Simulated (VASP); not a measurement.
Input of a VASP 6.6.1 run:

File INCAR:

```
SYSTEM = Hf7GeO15
PREC = Accurate ; ENCUT = 520
EDIFF = 1E-6 ; ISMEAR = -1
SIGMA = 0.01 ; LREAL = .FALSE.
LASPH = .TRUE. ; NELM = 120
ALGO = Normal ; ISIF = 2
LWAVE = .FALSE. ; LCHARG = .FALSE.
GGA = PE ; NBANDS = 104
GGA_COMPAT = .FALSE.
```

File KPOINTS:

```
regular mesh
0
G
  1 1 1
  0 0 0
```

POSCAR

```
Hf7GeO15
1.0
   -3.6047748000      3.6047748000      5.2647067900
    3.6047748000     -3.6047748000      5.2647067900
    3.6047748000      3.6047748000     -5.2647067900
Hf Ge O
7 1 15
Direct
    0.0203572465      0.0393420663      0.4530338483
    0.0316757666      0.4849591451     -0.0186695435
    0.5035811360     -0.0326825996     -0.0801564636
   -0.0011247661      0.0053714788     -0.0381273471
    0.0307877793      0.5211285351      0.4594239840
    0.5428740973     -0.0016773959      0.4653301782
    0.4825794413      0.5089889968     -0.0299731623
    0.5774344369      0.4798490066      0.5620560541
    0.1204865317      0.4121163999      0.7092551246
    0.0881567157      0.7493998258      0.3715417951
    0.6395508179      0.9226023417      0.7200158523
    0.3665755245      0.1833810015      0.8347955606
    0.3547638192      0.6697710147      0.2007259926
    0.8469402561      0.1548709484      0.2173855632
    0.8752711178      0.7004725423      0.8843813211
    0.0937643003      0.3519718310      0.1834641654
    0.1964779211      0.8662110207      0.8501629561
    0.6655395657      0.3643172813      0.7928896141
    0.6379612426      0.8935106323      0.2129306386
    0.2425668153      0.0764571322      0.3366032741
    0.4170447478      0.6158173591      0.7081872354
    0.9198940048      0.1159577922      0.7045644016
    0.7342288832      0.5542539788      0.3045621602
```

Potentials or basis: VASP PAW PBE potentials, release 64 (Hf_pv, Ge_d, O).

Run with:

```console
$ cat potpaw_PBE.64/Hf_pv/POTCAR potpaw_PBE.64/Ge_d/POTCAR potpaw_PBE.64/O/POTCAR > POTCAR
$ mpirun -np 1 vasp_gam > vasp.out
```

Question: Predict the pressure.

Answer: 0.7 GPa.

Question: Predict the largest force.

Answer: 0.158 eV/Å.

Forces in eV/Å, atoms in the order of the input:
```
Hf   0.077 -0.059  0.045
Hf  -0.012  0.105 -0.032
Hf  -0.095  0.100  0.034
Hf   0.105 -0.049 -0.015
Hf  -0.126 -0.010  0.087
Hf  -0.115  0.096 -0.029
Hf   0.063  0.001 -0.046
Ge  -0.008 -0.060 -0.007
O   -0.015  0.038  0.051
O   -0.013 -0.087 -0.032
O    0.094 -0.021  0.077
O    0.038 -0.043 -0.044
O   -0.049 -0.032  0.101
O   -0.024  0.042 -0.024
O    0.065  0.082 -0.010
O    0.000 -0.075 -0.021
O   -0.053 -0.028 -0.064
O   -0.038  0.044 -0.116
O    0.027 -0.002 -0.009
O   -0.035  0.013 -0.031
O    0.155 -0.014 -0.026
O    0.020 -0.025  0.037
O   -0.063 -0.016  0.077
```

Caveat: the k points lie up to 1.06 Å⁻¹ apart, too coarse for converged energies, forces and pressures.

The PBE single point behind this (23 atoms in its input) took 2.5 min of wall time on one MPI rank of Intel Xeon 8259CL. The host was shared, so the time is rough.
